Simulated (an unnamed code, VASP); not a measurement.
## TiRh: VASP beside the unnamed code

Contents of INCAR:

```
SYSTEM = TiRh
PREC = Accurate ; ENCUT = 500
EDIFF = 1E-6 ; ISMEAR = -1
SIGMA = 0.1 ; LREAL = .False.
LASPH = .True. ; NELM = 200
ALGO = Normal ; ISIF = 2
LWAVE = .False. ; LCHARG = .True.
LNONCOLLINEAR = .True. ; MAGMOM = 0 0 0 0 0 0
LORBIT = 11 ; LSORBIT = .True.
GGA_COMPAT = .False. ; LORBMOM = .True.
LMAXMIX = 4 ; GGA = PS
LVHAR = .True. ; NBANDS = 39
```

KPOINTS

```
Automatic mesh
0
Gamma
  12 12 10
  0 0 0
```

POSCAR

```
TiRh
1.0
    2.9209161153      0.0000000000      0.0000000000
    0.0000000000      2.9209161153      0.0000000000
    0.0000000000      0.0000000000      3.3854637578
Ti Rh
1 1
Direct
    0.5000000000      0.5000000000      0.5000000000
    0.0000000000      0.0000000000      0.0000000000
```

Input for the unnamed code:

```yaml
crystal:
  lattice:
    - [2.92091611533, 0.0, 0.0]
    - [0.0, 2.92091611533, 0.0]
    - [0.0, 0.0, 3.38546375778]
  atoms:
    - { symbol: Ti, position: [0.5, 0.5, 0.5] }
    - { symbol: Rh, position: [0.0, 0.0, 0.0] }
kpoints:
  mp_grid: { grid: [12, 12, 10] }
scf:
  occupations: { method: fermi_dirac, width: 0.1 }
hamiltonian:
  xc: pbesol
  pseudopotentials: { kind: paw_fr }
magnetization:
  noncollinear: true
  spin_orbit: true
output:
  forces: true
  stress: true
  eigenvalues: true
  eigenstates:
    nscf_kmesh: { grid: [14, 14, 12] }
    de_dk: true
    e_range: [-14, 14]
checkpoint:
  write: ck
  write_wavefunctions: false
```

Alike in both runs: task single point; functional PBEsol; k mesh 12 × 12 × 10; occupations fermi-dirac, width 0.1 eV; non-collinear spin, spin-orbit coupling.

|  | VASP | unnamed code |
| --- | --- | --- |
| version | VASP 6.6.1 | unnamed code |
| potentials or method | VASP PAW PBE potentials, release 64 (Ti_sv, Rh_pv) | PAW with the unnamed code's default frozen-core files, fully relativistic files with spin-orbit coupling |
| plane-wave cutoff (eV) | 500 | 420 |
| valence electrons in the cell | 27 | 29 |

```csv
,VASP,unnamed code,unnamed code less VASP
pressure (GPa),0.1,0.0,-0.06
```

VASP's potentials were made for PBE, not for PBEsol. VASP's potentials hold 27 valence electrons a cell and the unnamed code's 29, so a difference there can come from the potentials and not from the codes.

Time and hardware:

- unnamed code: 45 s of wall time on 1 thread of an Intel Xeon 6975P-C (Granite Rapids), started by `dft run input.yaml --threads 1 --pin off --max-ram 3072MiB --backend cpu --events-out ev --progress --plain --runs-dir out`.

Each time is that of a single run on a shared host, so it is rough. A run may also have computed things that aren't shown. The unnamed code was a development build.
